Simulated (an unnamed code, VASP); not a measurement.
**Zr: VASP beside the unnamed code**

```
CELL_PARAMETERS angstrom
0.00000 2.69379 5.45255
1.60515 0.00000 5.45255
1.60515 2.69379 0.00000
ATOMIC_POSITIONS crystal
Zr 0.86548 0.86548 0.13452
Zr 0.13452 0.13452 0.86548
```

Alike in both runs: functional PBE; k mesh 16 × 16 × 16; occupations gaussian, width 0.1 eV; no spin polarisation.

The unnamed code relaxed the structure, and its values are those at the end. VASP's run is a single point on that final structure, the one shown.

```csv
,VASP,unnamed code
version,VASP 6.6.1,unnamed code
potentials or method,"VASP PAW PBE potentials, release 64 (Zr_sv)","scalar-relativistic, plane waves, PAW"
plane-wave cutoff (eV),520,420
valence electrons in the cell,24,24
```

|  | VASP | unnamed code | unnamed code less VASP |
| --- | --- | --- | --- |
| gap on the k mesh at the Fermi level (eV) | none | none | - |
| pressure (GPa) | 0.0 | 0.0 | -0.03 |

A gap of «none» marks a metal or a gap that the smearing closes. With one functional, cell and mesh, what is left measures potentials, basis and numerics.
